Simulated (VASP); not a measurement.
Input of a VASP 6.6.1 run:

INCAR

```
  PREC = Accurate
  ENCUT = 520
  EDIFF = 1E-6
  ISMEAR = -1
  SIGMA = 0.05
  LREAL = F
  LASPH = T
  NELM = 80
  ALGO = Normal
  ISIF = 2
  LWAVE = F
  LCHARG = T
  LELF = T
  LVHAR = T
  NBANDS = 25
```

Contents of KPOINTS:

```
regular mesh
0
Gamma
  10 10 5
```

File POSCAR:

```
CuO
1.0
    2.3446497600     -1.7133998200      0.0000000000
    2.3446497600      1.7133998200      0.0000000000
   -0.8605499100      0.0000000000      5.0594394800
Cu O
2 2
Direct
    0.0032000000      0.4968000000      0.0000000000
    0.4968000000      0.0032000000      0.5000000000
    0.5714000000      0.4056000000      0.2537000000
    0.4056000000      0.5714000000      0.7537000000
```

Potentials or basis: VASP PAW LDA potentials, release 64 (Cu, O).

Launch:

```bash
$ cat potpaw_LDA.64/Cu/POTCAR potpaw_LDA.64/O/POTCAR > POTCAR
$ mpirun -np 1 vasp_std > vasp.out
```

(1) Estimate the band gap on the k mesh.

(2) Predict the pressure.

## Answers

(1) zero (bands 17 and 18 overlap by 0.61 eV).

(2) -8.8 GPa.

Caveat: the stress differs along the axes, from -11 to -5 GPa; semilocal functionals often make such compounds metallic where correlation or magnetic order opens a gap, which also shifts bond lengths.

Cost: the LDA single point behind this (4 atoms in its input) took 61 s of wall time on one MPI rank of Intel Xeon 6975P-C (Granite Rapids). The host was shared, so the time is rough.
